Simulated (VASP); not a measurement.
# Ba4As (P6/mmm) in VASP: single point with r2SCAN+rVV10

Aim: the single point of Ba4As with r2SCAN+rVV10.

Program: VASP 6.6.1. These are calculated values, not measurements. Logs are shortened: lines on timing, memory, paths and dates and some standing lists are left out, and cuts for length are marked.

## 1. The cell of the first run

The structure is hexagonal, space group P6/mmm (No. 191). Conventional cell: a = 7.928 Å, b = 7.928 Å, c = 7.119 Å, α = 90.00°, β = 90.00°, γ = 120.00°. Ba (site symmetry 3m) has 1 Ba at 2.77 Å within 3.6 Å.

The cell was generated, and may not be a known phase.

## 2. Single point, r2SCAN+rVV10

File POSCAR:

```
Ba4As
1.0
    7.9276982900      0.0000000000      0.0000000000
   -3.9638491450      6.8655881127      0.0000000000
    0.0000000000      0.0000000000      7.1193061700
Ba As
4 1
Direct
    0.3333333333      0.6666666667      0.3055290700
    0.6666666667      0.3333333333      0.6944709300
    0.6666666666      0.3333333333      0.3055290700
    0.3333333334      0.6666666667      0.6944709300
    0.0000000000      0.0000000000      0.0000000000
```

File INCAR.step1:

```
SYSTEM = Ba4As
PREC = Accurate
ENCUT = 560
ISMEAR = 0
SIGMA = 0.01
LREAL = .False.
LASPH = .True.
NELM = 120
NBANDS = 36
GGA = PE
ALGO = Normal
EDIFF = 1E-5
LWAVE = .True.
LCHARG = .False.
GGA_COMPAT = .False.
```

File INCAR.step2:

```
SYSTEM = Ba4As
PREC = Accurate
ENCUT = 560
EDIFF = 1E-6
ISMEAR = 0
SIGMA = 0.01
LREAL = .False.
LASPH = .True.
NELM = 120
ALGO = Normal
ISIF = 2
LWAVE = .False.
LCHARG = .True.
METAGGA = R2SCAN
LMIXTAU = .True.
LUSE_VDW = .True.
IVDW_NL = 2
BPARAM = 11.95
CPARAM = 0.0093
LELF = .True.
LVHAR = .True.
NBANDS = 36
ISTART = 1
GGA_COMPAT = .False.
```

File KPOINTS:

```
Automatic mesh
0
Gamma
  3 3 3
  0 0 0
```

Potentials or basis: VASP PAW PBE potentials, release 64 (Ba_sv, As_d).

The run is started by

```bash
> cat potpaw_PBE.64/Ba_sv/POTCAR potpaw_PBE.64/As_d/POTCAR > POTCAR
> cp INCAR.step1 INCAR
> mpirun -np 1 vasp_std > vasp.out
> cp INCAR.step2 INCAR
> mpirun -np 1 vasp_std > vasp.out
```

OUTCAR:

```text
SYSTEM = Ba4As
   PREC = Accurate
   ENCUT = 560
   EDIFF = 1E-6
   ISMEAR = 0
   LREAL = .False.
   LASPH = .True.
   NELM = 120
   ISIF = 2
   METAGGA = R2SCAN
   IVDW_NL = 2
   BPARAM = 11.95
   ISTART = 1

 ion  position               nearest neighbor table
   1  0.333  0.667  0.306-   4 2.77   4 4.35   3 4.58   3 4.58   3 4.58
   2  0.667  0.333  0.694-   3 2.77   3 4.35   4 4.58   4 4.58   4 4.58
   3  0.667  0.333  0.306-   2 2.77   2 4.35   1 4.58   1 4.58   1 4.58
   4  0.333  0.667  0.694-   1 2.77   1 4.35   2 4.58   2 4.58   2 4.58
   5  0.000  0.000  0.000-

  LATTYP: Found a hexagonal cell.
 ALAT       =     7.9276982900
 C/A-ratio  =     0.8980294039

  Lattice vectors:

 A1 = (   7.9276982900,   0.0000000000,   0.0000000000)
 A2 = (  -3.9638491450,   6.8655881127,   0.0000000000)
 A3 = (   0.0000000000,   0.0000000000,   7.1193061700)

Analysis of symmetry for initial positions (statically):
=====================================================================
 Subroutine PRICEL returns:
 Original cell was already a primitive cell.

 Routine SETGRP: Setting up the symmetry group for a
 hexagonal supercell.

 Subroutine GETGRP returns: Found 24 space group operations
 (whereof 24 operations were pure point group operations)
 out of a pool of 24 trial point group operations.

The static configuration has the point symmetry D_6h.

Analysis of symmetry for dynamics (positions and initial velocities):
=====================================================================
 Subroutine PRICEL returns:
 Original cell was already a primitive cell.

 Routine SETGRP: Setting up the symmetry group for a
 hexagonal supercell.

 Subroutine GETGRP returns: Found 24 space group operations
 (whereof 24 operations were pure point group operations)
 out of a pool of 24 trial point group operations.

The dynamic configuration has the point symmetry D_6h.

 Subroutine INISYM returns: Found 24 space group operations
 (whereof 24 operations are pure point group operations),
 and found     1 'primitive' translations

----------------------------------------------------------------------------------------

                                     Primitive cell

[... 75 lines left out ...]
   ENCUT  =  560.0 eV  41.16 Ry    6.42 a.u.  15.30 15.30 13.74*2*pi/ulx,y,z
   NELM   =    120;   NELMIN=  2; NELMDL=  0     # of ELM steps
   EDIFF  = 0.1E-05   stopping-criterion for ELM
   LREAL  =      F    real-space projection
   EDIFFG = 0.1E-04   stopping-criterion for IOM
   NSW    =      0    number of steps for IOM
   IBRION =     -1    ionic relax: 0-MD 1-quasi-New 2-CG
   NFREE  =      0    steps in history (QN), initial steepest desc. (CG)
   ISIF   =      2    stress and relaxation
   ISYM   =      2    0-nonsym 1-usesym 2-fastsym
   POTIM  = 0.5000    time-step for ionic-motion
   TEBEG  =    0.0;   TEEND  =   0.0 temperature during run
   PSTRESS=    0.0 pullay stress
   NELECT =      55.0000    total number of electrons
   NUPDOWN=      -1.0000    fix difference up-down
   EMIN   =  10.00;   EMAX   =-10.00  energy-range for DOS
   EFERMI =   0.00;   METHOD = LEGACY
   ISMEAR =     0;   SIGMA  =   0.01  broadening in eV -4-tet -1-fermi 0-gaus
   EFERMI_NEDOS =   21; number of points for ismear=-14 and -15
   IALGO  =     38    algorithm
   IMIX   =      4    mixing-type and parameters
     AMIX     =   0.40;   BMIX     =  1.00
     AMIX_MAG =   1.60;   BMIX_MAG =  1.00
  volume/ion in A,a.u.               =      77.50       522.98
  Fermi-wavevector in a.u.,A,eV,Ry     =   0.853968  1.613765  9.922201  0.729261
  Thomas-Fermi vector in A             =   1.970492
   LORBIT       =      0    0 simple, 1 ext, 2 COOP (PROOUT), +10 PAW based schemes
   METAGGA = R2SCAN    functional components
   LHFCALC =     F    Hartree Fock is set to
   AEXX    =    0.0000 exact exchange contribution
   IVDW_NL    =     2    kernel type
   BPARAM     =11.9500
   IVDW    =     0    specifies the selected vdW correction
   LEPSILON=     F    determine dielectric tensor
   LRPA    =     F    only Hartree local field effects (RPA)
 non-spin polarized calculation
 Gauss-broadening in eV      SIGMA  =   0.01
  energy-cutoff  :      560.00
  volume of cell :      387.49
 maximum number of plane-waves:     11674
 NGX is ok and might be reduce to    64

 number of electron      54.9999993 magnetization

 Free energy of the ion-electron system (eV)
  ---------------------------------------------------
  ext. energy  EPLUGINS =         0.00000000
  ---------------------------------------------------
  free energy    TOTEN  =      -111.39797871 eV

  energy without entropy =     -111.39418630  energy(sigma->0) =     -111.39608250

 E-fermi :  -0.0377     XC(G=0):  -6.6793

 val. band max:       -0.0405956524   @ k =   0.3333  -0.0000   0.3333
 cond. band min:      -0.0348860404   @ k =   0.3333  -0.0000   0.0000
 fundamental gap:      0.0057096120
 Fermi energy:        -0.0376897296

 k-point     1 :       0.0000    0.0000    0.0000
  band No.  band energies     occupation
      1     -35.7194      2.00000
      2     -35.7194      2.00000
      3     -35.6710      2.00000
      4     -35.6710      2.00000
      5     -35.6545      2.00000
      6     -30.8263      2.00000
[... 223 lines left out ...]
     35       1.3665      0.00000
     36       2.0410      0.00000

------------------------ aborting loop because EDIFF is reached ----------------------------------------

  FORCE on cell =-STRESS in cart. coord.  units (eV):
  Direction    XX          YY          ZZ          XY          YZ          ZX
  --------------------------------------------------------------------------------------
  -------------------------------------------------------------------------------------
  Total      -10.2447049    -10.2447049     23.3135708      0.0000000      0.0000000      0.0000000
  in kB      -42.3591761    -42.3591761     96.3955201      0.0000000      0.0000000      0.0000000
  external PRESSURE =       3.8923893 kB  Pullay stress =       0.0000000 kB

 VOLUME and BASIS-vectors are now :
 -----------------------------------------------------------------------------
  energy-cutoff  :      560.00
  volume of cell :      387.49
      direct lattice vectors                 reciprocal lattice vectors
     7.927698290  0.000000000  0.000000000     0.126140017  0.072826973  0.000000000
    -3.963849145  6.865588113  0.000000000     0.000000000  0.145653946  0.000000000
     0.000000000  0.000000000  7.119306170     0.000000000  0.000000000  0.140463126

 POSITION                                       TOTAL-FORCE (eV/Angst)
 -----------------------------------------------------------------------------------
     -0.00000      4.57706      2.17515        -0.000000      0.000000     -4.700034
      3.96385      2.28853      4.94415        -0.000000      0.000000      4.700034
      3.96385      2.28853      2.17515        -0.000000      0.000000     -4.700034
      0.00000      4.57706      4.94415         0.000000     -0.000000      4.700034
      0.00000      0.00000      0.00000         0.000000      0.000000      0.000000
 -----------------------------------------------------------------------------------
    total drift:                                0.000000      0.000000     -0.000000

  FREE ENERGIE OF THE ION-ELECTRON SYSTEM (eV)
  ---------------------------------------------------
  free  energy   TOTEN  =      -111.3979787052 eV

  energy  without entropy=     -111.3941862956  energy(sigma->0) =     -111.39608250
```

Wall time 10 min (1 thread of Intel Xeon Platinum 8488C (Sapphire Rapids), shared host); peak memory 1.4 GiB.

Results:

- Free energy: -111.3980 eV
- Pressure: 0.4 GPa
- Largest force: 4.700 eV/Å
- Band gap on the k mesh: zero (an odd number of electrons rules out a gap without spin polarisation)

Forces on the atoms (eV/Å):
```
Ba   0.000  0.000 -4.700
Ba   0.000  0.000  4.700
Ba   0.000  0.000 -4.700
Ba   0.000  0.000  4.700
As   0.000  0.000  0.000
```

Stress tensor (GPa, compression positive):
```
-4.24  0.00  0.00
 0.00 -4.24  0.00
 0.00  0.00  9.64
```

Caveat: the stress differs along the axes, from -4 to 10 GPa; the PAW data sets were made with another functional, which shifts forces and pressure a little; spin-orbit coupling is left out, which moves the levels of the heavy elements.
